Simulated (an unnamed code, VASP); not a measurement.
## BN: VASP beside the unnamed code

File INCAR:

```
PREC = Accurate ; ENCUT = 520
EDIFF = 1E-6 ; ISMEAR = 0
SIGMA = 0.05 ; LREAL = F
LASPH = T ; NELM = 80
ALGO = Normal ; ISIF = 2
LWAVE = F ; LCHARG = F
GGA = CA ; NBANDS = 16
```

Contents of KPOINTS:

```
Automatic mesh
0
Gamma
  12 12 4
```

The input POSCAR:

```
BN
1.0
    2.6685746295      0.0000000000      0.0000000000
   -1.3342873148      2.3110534211      0.0000000000
    0.0000000000      0.0000000000      6.3250555869
B N
2 2
Direct
    0.3333333333      0.6666666667      0.2500000000
    0.6666666667      0.3333333333      0.7500000000
    0.3333333333      0.6666666667      0.7500000000
    0.6666666667      0.3333333333      0.2500000000
```

Input for the unnamed code:

```yaml
crystal:
  lattice:
    - [2.6685746295, 0.0, 0.0]
    - [-1.3342873148, 2.3110534211, 0.0]
    - [0.0, 0.0, 6.3250555869]
  atoms:
    - { symbol: B, position: [0.3333333333, 0.6666666667, 0.25] }
    - { symbol: B, position: [0.6666666667, 0.3333333333, 0.75] }
    - { symbol: "N", position: [0.3333333333, 0.6666666667, 0.75] }
    - { symbol: "N", position: [0.6666666667, 0.3333333333, 0.25] }
basis:
  ecutwfc: 520.0
kpoints:
  mp_grid: { grid: [12, 12, 4] }
hamiltonian:
  xc: lda
  pseudopotentials: { kind: paw, paw: { folder: soft_1 } }
scf:
  occupations: { method: gaussian, width: 0.05 }
output:
  forces: true
  stress: true
  eigenvalues: true
```

Alike in both runs: task single point; functional LDA; k mesh 12 × 12 × 4; occupations gaussian, width 0.05 eV; no spin polarisation.

```csv
,VASP,unnamed code
version,VASP 6.6.1,unnamed code
potentials or method,"VASP PAW LDA potentials, release 64 (B, N), cutoff 520 eV","scalar-relativistic, plane waves, PAW"
valence electrons in the cell,16,16
```

|  | VASP | unnamed code | unnamed code less VASP |
| --- | --- | --- | --- |
| gap on the k mesh at the Fermi level (eV) | 3.66 | 3.67 | +0.008 |
| least direct gap on the mesh (eV) | 3.88 | 3.89 | +0.008 |

LDA's correlation is that of Perdew and Zunger in VASP and of Perdew and Wang (1992) in the unnamed code.

How long it took:

- unnamed code: 1.2 s of wall time on 1 thread of an Intel Xeon 6975P-C (Granite Rapids), started by `dft run input.yaml --threads 1 --pin off --max-ram 2048MiB --backend cpu --events-out ev --progress --plain --runs-dir out`.

Each run was timed once on a shared host, so it is rough. A time includes anything else that the run computed. The unnamed code was a development build. These times show the scale of the cost.
